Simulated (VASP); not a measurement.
# NaCaI3 (P1) in VASP: single point with PBEsol

Aim: the single point of NaCaI3 with PBEsol.

Everything below comes from runs of VASP 6.6.1. Logs are shortened: lines on timing, memory, paths and dates and some standing lists are left out, and cuts for length are marked.

### Step 1. The cell of the first run

The typed cell holds 10 atoms: a = 12.145 Å, b = 6.119 Å, c = 6.117 Å, α = 93.00°, β = 93.50°, γ = 93.48°.

### Step 2. Single point, PBEsol

Input file INCAR:

```
PREC     = Accurate       # precision mode
ENCUT    = 520            # plane-wave cutoff, eV
EDIFF    = 1E-7           # SCF threshold, eV
ISMEAR   = -1             # smearing method
SIGMA    = 0.05           # smearing width, eV
LREAL    = F              # projectors in reciprocal space
LASPH    = T              # aspherical terms in the spheres
NELM     = 80             # most SCF steps
ALGO     = Normal         # electronic algorithm
ISIF     = 2              # what is computed and relaxed
LWAVE    = F              # write WAVECAR
LCHARG   = F              # write CHGCAR
GGA      = PS             # functional
NBANDS   = 49             # bands
```

Input file KPOINTS:

```
Automatic mesh
0
Gamma
  2 4 4
```

Input file POSCAR:

```
NaCaI3
1.0
   12.1337824030     -0.3753973461     -0.3771606002
   -0.1876587229      6.1140515547     -0.1626904628
   -0.1890589987     -0.1630389493      6.1118844046
Na Ca I
2 2 6
Direct
    0.1159341725     -0.0562090086     -0.0540654298
    0.6153423015     -0.0565753799     -0.0539265132
    0.2234723443      0.5119701587      0.5135880222
    0.7234040242      0.5118248966      0.5144139535
    0.2202960334      0.4713754206      0.0137859776
    0.2189593491      0.0121730094      0.4730366119
   -0.0249867310      0.5711036988      0.5755160609
    0.7190738017      0.4713284520      0.0146613000
    0.7201693203      0.0120923937      0.4743104150
    0.4749672847      0.5739221157      0.5723777490
```

Potentials or basis: VASP PAW PBE potentials, release 64 (Na_pv, Ca_sv, I).

Command:

```bash
cat potpaw_PBE.64/Na_pv/POTCAR potpaw_PBE.64/Ca_sv/POTCAR potpaw_PBE.64/I/POTCAR > POTCAR
mpirun -np 1 vasp_std > vasp.out
```

OUTCAR:

```text
PREC = Accurate
   ENCUT = 520
   EDIFF = 1E-7
   ISMEAR = -1
   LREAL = F
   LASPH = T
   NELM = 80
   ISIF = 2
   GGA = PS

 ion  position               nearest neighbor table
   1  0.116  0.944  0.946-
   2  0.615  0.943  0.946-
   3  0.223  0.512  0.514-  10 3.05   5 3.05   6 3.05   5 3.09   6 3.09   7 3.10
   4  0.723  0.512  0.514-   8 3.05   9 3.05   7 3.05   9 3.09   8 3.09  10 3.10
   5  0.220  0.471  0.014-   3 3.05   3 3.09
   6  0.219  0.012  0.473-   3 3.05   3 3.09
   7  0.975  0.571  0.576-   4 3.05   3 3.10
   8  0.719  0.471  0.015-   4 3.05   4 3.09
   9  0.720  0.012  0.474-   4 3.05   4 3.09
  10  0.475  0.574  0.572-   3 3.05   4 3.10

  LATTYP: Found a triclinic cell.
 ALAT       =     6.1169809530
 B/A-ratio  =     1.4509392879
 C/A-ratio  =     1.9855294120
 COS(alpha) =     0.0002514947
 COS(beta)  =     0.0610815325
 COS(gamma) =     0.7252315320

  Lattice vectors:

 A1 = (   0.1890589987,   0.1630389493,  -6.1118844046)
 A2 = (   0.0014002758,   6.2770905040,  -6.2745748674)
 A3 = (  12.1337824030,  -0.3753973461,  -0.3771606002)

Analysis of symmetry for initial positions (statically):
=====================================================================
 Subroutine PRICEL returns:
 Original cell was already a primitive cell.

 Routine SETGRP: Setting up the symmetry group for a
 triclinic supercell.

 Subroutine GETGRP returns: Found  1 space group operations
 (whereof  1 operations were pure point group operations)
 out of a pool of  2 trial point group operations.

The static configuration has the point symmetry C_1 .

Analysis of symmetry for dynamics (positions and initial velocities):
=====================================================================
 Subroutine PRICEL returns:
 Original cell was already a primitive cell.

 Routine SETGRP: Setting up the symmetry group for a
 triclinic supercell.

 Subroutine GETGRP returns: Found  1 space group operations
 (whereof  1 operations were pure point group operations)
 out of a pool of  2 trial point group operations.

The dynamic configuration has the point symmetry C_1 .

 Subroutine INISYM returns: Found  1 space group operations
 (whereof  1 operations are pure point group operations),
 and found     1 'primitive' translations

----------------------------------------------------------------------------------------

                                     Primitive cell

  volume of cell :     452.2083

  direct lattice vectors                    reciprocal lattice vectors
    12.133782403 -0.375397346 -0.377160600     0.082576663  0.002604345  0.002623818
    -0.187658723  6.114051555 -0.162690463     0.005209717  0.163838152  0.004531654
    -0.189058999 -0.163038949  6.111884405     0.005234431  0.004521872  0.163898201

  length of vectors
    12.145445595  6.119093920  6.116980953     0.082659376  0.163983587  0.164044100

  position of ions in fractional coordinates (direct lattice)
     0.115934172  0.943790991  0.945934570
     0.615342302  0.943424620  0.946073487
     0.223472344  0.511970159  0.513588022
     0.723404024  0.511824897  0.514413953
     0.220296033  0.471375421  0.013785978
     0.218959349  0.012173009  0.473036612
     0.975013269  0.571103699  0.575516061
     0.719073802  0.471328452  0.014661300
     0.720169320  0.012092394  0.474310415
     0.474967285  0.573922116  0.572377749

  ion indices of the primitive-cell ions
   primitive index   ion index
                 1           1
                 2           2
                 3           3
                 4           4
                 5           5
                 6           6
                 7           7
                 8           8
                 9           9
                10          10

----------------------------------------------------------------------------------------

 KPOINTS: Automatic mesh

Automatic generation of k-mesh.
 Grid dimensions read from file:
 generate k-points for:    2    4    4

 Generating k-lattice:

  Cartesian coordinates                     Fractional coordinates (reciprocal lattice)
     0.041288332  0.001302173  0.001311909     0.500000000  0.000000000  0.000000000
     0.001302429  0.040959538  0.001132913     0.000000000  0.250000000  0.000000000
     0.001308608  0.001130468  0.040974550     0.000000000 -0.000000000  0.250000000

  Length of vectors
     0.041329688  0.040995897  0.041011025

  Shift w.r.t. Gamma in fractional coordinates (k-lattice)
     0.000000000  0.000000000  0.000000000

 Subroutine IBZKPT returns following result:
 ===========================================

 Found     20 irreducible k-points:

 Following reciprocal coordinates:
            Coordinates               Weight
  0.000000  0.000000  0.000000      1.000000
  0.500000 -0.000000  0.000000      1.000000
  0.000000  0.250000  0.000000      2.000000
  0.500000  0.250000 -0.000000      2.000000
  0.000000  0.500000  0.000000      1.000000
  0.500000  0.500000  0.000000      1.000000
[... 12 lines left out ...]
  0.000000  0.500000  0.500000      1.000000
  0.500000  0.500000  0.500000      1.000000
   k-points           NKPTS =     20   k-points in BZ     NKDIM =     20   number of bands    NBANDS=     49
   number of dos      NEDOS =    301   number of ions     NIONS =     10
   total plane-waves  NPLWV = 207360
   dimension x,y,z NGX =    90 NGY =   48 NGZ =   48
   dimension x,y,z NGXF=   180 NGYF=   96 NGZF=   96
   ions per type =               2   2   6
   NGX,Y,Z   is equivalent  to a cutoff of  12.32, 13.04, 13.05 a.u.
   NGXF,Y,Z  is equivalent  to a cutoff of  24.64, 26.08, 26.09 a.u.
 SYSTEM =  unknown system
   PREC   = accura    normal or accurate (medium, high low for compatibility)
   ISTART =      0    job   : 0-new  1-cont  2-samecut
   ICHARG =      2    charge: 1-file 2-atom 10-const
   ISPIN  =      1    spin polarized calculation?
   LNONCOLLINEAR =      F non collinear calculations
   LSORBIT =      F    spin-orbit coupling
   LASPH  =      T    aspherical Exc in radial PAW
   ENCUT  =  520.0 eV  38.22 Ry    6.18 a.u.  22.58 11.38 11.37*2*pi/ulx,y,z
   NELM   =     80;   NELMIN=  2; NELMDL= -5     # of ELM steps
   EDIFF  = 0.1E-06   stopping-criterion for ELM
   LREAL  =      F    real-space projection
   EDIFFG = 0.1E-05   stopping-criterion for IOM
   NSW    =      0    number of steps for IOM
   IBRION =     -1    ionic relax: 0-MD 1-quasi-New 2-CG
   NFREE  =      0    steps in history (QN), initial steepest desc. (CG)
   ISIF   =      2    stress and relaxation
   ISYM   =      2    0-nonsym 1-usesym 2-fastsym
   POTIM  = 0.5000    time-step for ionic-motion
   TEBEG  =    0.0;   TEEND  =   0.0 temperature during run
   PSTRESS=    0.0 pullay stress
   NELECT =      76.0000    total number of electrons
   NUPDOWN=      -1.0000    fix difference up-down
   EMIN   =  10.00;   EMAX   =-10.00  energy-range for DOS
   EFERMI =   0.00;   METHOD = LEGACY
   ISMEAR =    -1;   SIGMA  =   0.05  broadening in eV -4-tet -1-fermi 0-gaus
   EFERMI_NEDOS =   21; number of points for ismear=-14 and -15
   IALGO  =     38    algorithm
   IMIX   =      4    mixing-type and parameters
     AMIX     =   0.40;   BMIX     =  1.00
     AMIX_MAG =   1.60;   BMIX_MAG =  1.00
  volume/ion in A,a.u.               =      45.22       305.17
  Fermi-wavevector in a.u.,A,eV,Ry     =   0.903441  1.707256 11.105155  0.816206
  Thomas-Fermi vector in A             =   2.026767
   LORBIT       =      0    0 simple, 1 ext, 2 COOP (PROOUT), +10 PAW based schemes
   GGA     = PS    functional components
   LHFCALC =     F    Hartree Fock is set to
   AEXX    =    0.0000 exact exchange contribution
   IVDW    =     0    specifies the selected vdW correction
   LEPSILON=     F    determine dielectric tensor
   LRPA    =     F    only Hartree local field effects (RPA)
 non-spin polarized calculation
  energy-cutoff  :      520.00
  volume of cell :      452.21
 maximum number of plane-waves:     12208
   NGX = 45   NGY = 23   NGZ = 23

 number of electron      75.9999997 magnetization

 Free energy of the ion-electron system (eV)
  ---------------------------------------------------
  ext. energy  EPLUGINS =         0.00000000
  ---------------------------------------------------
  free energy    TOTEN  =       -31.05859509 eV

  energy without entropy =      -31.05859509  energy(sigma->0) =      -31.05859509

 E-fermi :   1.6881     XC(G=0):  -6.9761

 val. band max:        0.4793468225   @ k =   0.0000   0.5000   0.5000
 cond. band min:       3.5141145670   @ k =   0.0000   0.0000   0.0000
 fundamental gap:      3.0347677445
 Fermi energy:         1.6880919810

 k-point     1 :       0.0000    0.0000    0.0000
  band No.  band energies     occupation
      1     -39.5303      2.00000
      2     -39.5272      2.00000
      3     -23.0259      2.00000
      4     -23.0242      2.00000
      5     -22.9951      2.00000
      6     -22.9934      2.00000
[... 41 lines left out ...]
     48       4.8688      0.00000
     49       5.0623      0.00000

 k-point     2 :       0.5000   -0.0000    0.0000
  band No.  band energies     occupation
      1     -39.5303      2.00000
      2     -39.5272      2.00000
      3     -23.0259      2.00000
      4     -23.0243      2.00000
      5     -22.9951      2.00000
      6     -22.9934      2.00000
[... 41 lines left out ...]
     48       4.7639      0.00000
     49       5.0609      0.00000

 k-point     3 :       0.0000    0.2500    0.0000
  band No.  band energies     occupation
      1     -39.5303      2.00000
      2     -39.5272      2.00000
      3     -23.0259      2.00000
      4     -23.0243      2.00000
      5     -22.9952      2.00000
      6     -22.9935      2.00000
[... 41 lines left out ...]
     48       5.0879      0.00000
     49       5.2677      0.00000

 k-point     4 :       0.5000    0.2500   -0.0000
  band No.  band energies     occupation
      1     -39.5303      2.00000
      2     -39.5272      2.00000
      3     -23.0259      2.00000
      4     -23.0243      2.00000
      5     -22.9952      2.00000
      6     -22.9935      2.00000
[... 769 lines left out ...]
     48       5.5724      0.00000
     49       5.8828      0.00000

 k-point    19 :       0.0000    0.5000    0.5000
  band No.  band energies     occupation
      1     -39.5303      2.00000
      2     -39.5273      2.00000
      3     -23.0259      2.00000
      4     -23.0243      2.00000
      5     -22.9953      2.00000
      6     -22.9936      2.00000
[... 41 lines left out ...]
     48       5.4902      0.00000
     49       5.8025      0.00000

 k-point    20 :       0.5000    0.5000    0.5000
  band No.  band energies     occupation
      1     -39.5303      2.00000
      2     -39.5273      2.00000
      3     -23.0259      2.00000
      4     -23.0243      2.00000
      5     -22.9953      2.00000
      6     -22.9936      2.00000
[... 41 lines left out ...]
     48       5.6782      0.00000
     49       5.8013      0.00000

------------------------ aborting loop because EDIFF is reached ----------------------------------------

  FORCE on cell =-STRESS in cart. coord.  units (eV):
  Direction    XX          YY          ZZ          XY          YZ          ZX
  --------------------------------------------------------------------------------------
  -------------------------------------------------------------------------------------
  Total        0.1409082      0.1243240      0.1412125     -0.0065680     -0.0144928     -0.0100234
  in kB        0.4992390      0.4404807      0.5003170     -0.0232706     -0.0513482     -0.0355130
  external PRESSURE =       0.4800122 kB  Pullay stress =       0.0000000 kB

 VOLUME and BASIS-vectors are now :
 -----------------------------------------------------------------------------
  energy-cutoff  :      520.00
  volume of cell :      452.21
      direct lattice vectors                 reciprocal lattice vectors
    12.133782403 -0.375397346 -0.377160600     0.082576663  0.002604345  0.002623818
    -0.187658723  6.114051555 -0.162690463     0.005209717  0.163838152  0.004531654
    -0.189058999 -0.163038949  6.111884405     0.005234431  0.004521872  0.163898201

 POSITION                                       TOTAL-FORCE (eV/Angst)
 -----------------------------------------------------------------------------------
      1.05077      5.57264      5.58417        -0.005467      0.001289      0.000542
      7.11052      5.38290      5.39672        -0.001496      0.002453      0.002426
      2.51839      2.96259      2.97141         0.001677      0.000478     -0.001284
      8.58432      2.77389      2.78793         0.009415     -0.001107      0.001109
      2.58196      2.79707     -0.07552         0.003982     -0.003105      0.004849
      2.56509     -0.08489      2.80658         0.002414      0.000342     -0.004818
     11.61462      3.03191      3.05684        -0.005435      0.002094     -0.000570
      8.63386      2.60940     -0.25828        -0.001375     -0.005089     -0.002647
      8.64644     -0.27375      2.62534         0.002848      0.004435     -0.004429
      5.54724      3.23737      3.22580        -0.006563     -0.001790      0.004821
 -----------------------------------------------------------------------------------
    total drift:                               -0.001990      0.000130     -0.000884

  FREE ENERGIE OF THE ION-ELECTRON SYSTEM (eV)
  ---------------------------------------------------
  free  energy   TOTEN  =       -31.0585950924 eV

  energy  without entropy=      -31.0585950924  energy(sigma->0) =      -31.05859509
```

Wall time 13 min (1 thread of Intel Xeon Platinum 8259CL at 2.50GHz (Skylake/Cascade Lake), shared host); peak memory 0.72 GiB.

Results:

| Property | Result |
| --- | --- |
| Free energy | -31.0586 eV |
| Pressure | 0.0 GPa |
| Largest force | 0.010 eV/Å |
| Band gap on the k mesh | 3.03 eV |

Forces in eV/Å, atoms in the order of the input:
```
Na  -0.005  0.001  0.001
Na  -0.001  0.002  0.002
Ca   0.002  0.000 -0.001
Ca   0.009 -0.001  0.001
I    0.004 -0.003  0.005
I    0.002  0.000 -0.005
I   -0.005  0.002 -0.001
I   -0.001 -0.005 -0.003
I    0.003  0.004 -0.004
I   -0.007 -0.002  0.005
```

Levels at points of the mesh, in eV from the valence-band top:
```
           k point  band 35  band 36  band 37  band 38  band 39  band 40  band 41  band 42
(0.00, 0.00, 0.00)    -0.81    -0.55    -0.52    -0.34     3.03     3.26     3.40     3.54
(0.50, 0.00, 0.00)    -0.81    -0.80    -0.44    -0.44     3.23     3.24     3.53     3.53
(0.00, 0.50, 0.00)    -0.91    -0.69    -0.40    -0.13     3.64     4.17     4.21     4.30
(0.50, 0.50, 0.00)    -0.69    -0.68    -0.40    -0.39     3.88     3.89     4.25     4.25
(0.00, 0.00, 0.50)    -0.90    -0.69    -0.40    -0.13     3.65     4.17     4.21     4.30
(0.50, 0.00, 0.50)    -0.69    -0.68    -0.39    -0.39     3.89     3.89     4.24     4.25
(0.00, 0.50, 0.50)    -0.58    -0.56    -0.35     0.00     4.01     4.44     4.60     4.66
(0.50, 0.50, 0.50)    -0.59    -0.59    -0.31    -0.30     4.20     4.21     4.50     4.51
```

Caveat: the PAW data sets were made with another functional, which shifts forces and pressure a little; spin-orbit coupling is left out, which moves the levels of the heavy elements.
